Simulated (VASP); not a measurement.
# GaSb: single point with PBE+D3(BJ)

The system is GaSb, a slab with vacuum.

```xyz
4
Lattice="4.3492 0.0000 0.0000 -2.1746 3.7665 0.0000 0.0000 0.0000 18.9103" Properties=species:S:1:pos:R:3 pbc="T T T"
Ga    0.0000    2.5110    5.2051
Ga   -2.6578    4.6035    9.7103
Sb    2.1746    1.2555    4.5000
Sb   -0.4832    3.3480    9.0051
```

This cell differs from its parent crystal: layers slid over each other.

```json
{
  "Program": "VASP 6.6.1",
  "Task": "single point",
  "Functional": "PBE",
  "Dispersion": "D3(BJ)",
  "Potentials or basis": "VASP PAW PBE potentials, release 64 (Ga_d, Sb)",
  "Cutoff": "400 eV",
  "k mesh": "6 × 6 × 1",
  "Occupations": "gaussian, width 0.05 eV",
  "Spin": "no spin polarisation",
  "Dipole correction": "yes",
  "Further INCAR settings": "ALGO = Normal; EDIFF = 1e-06; NBANDS = 26; NELMDL = -8"
}
```

- Largest force: 0.271 eV/Å
- Band gap on the k mesh: 0.31 eV
- Dispersion energy per atom: -0.191 eV

Forces in eV/Å, atoms in the order of the input:
```
Ga  -0.020  0.013  0.236
Ga  -0.011  0.038  0.014
Sb  -0.007  0.056 -0.003
Sb   0.037 -0.107 -0.246
```

Levels at points of the mesh, in eV from the valence-band top:
```tsv
k point	band 14	band 15	band 16	band 17	band 18	band 19	band 20	band 21	band 22	band 23
(0.00, 0.00, 0.00)	-2.29	-0.65	-0.65	0.00	0.00	0.31	0.92	2.23	3.55	3.57
(0.50, 0.00, 0.00)	-5.74	-1.98	-1.44	-1.30	-0.61	0.72	1.33	1.67	2.39	5.16
(0.00, 0.50, 0.00)	-5.74	-1.99	-1.37	-1.28	-0.68	0.55	1.48	1.67	2.45	4.97
(0.50, 0.50, 0.00)	-5.74	-1.98	-1.50	-1.33	-0.44	0.68	1.30	1.65	2.33	5.15
```

It took 5.1 min on 1 thread of Intel(R) Xeon(R) Processor (Emerald Rapids) (shared host), peak memory 0.36 GiB.

Caveat: the cell differs from its parent crystal (layers slid over each other); semilocal functionals underestimate gaps, and a narrow one can read as zero; spin-orbit coupling is left out, which moves the levels of the heavy elements.
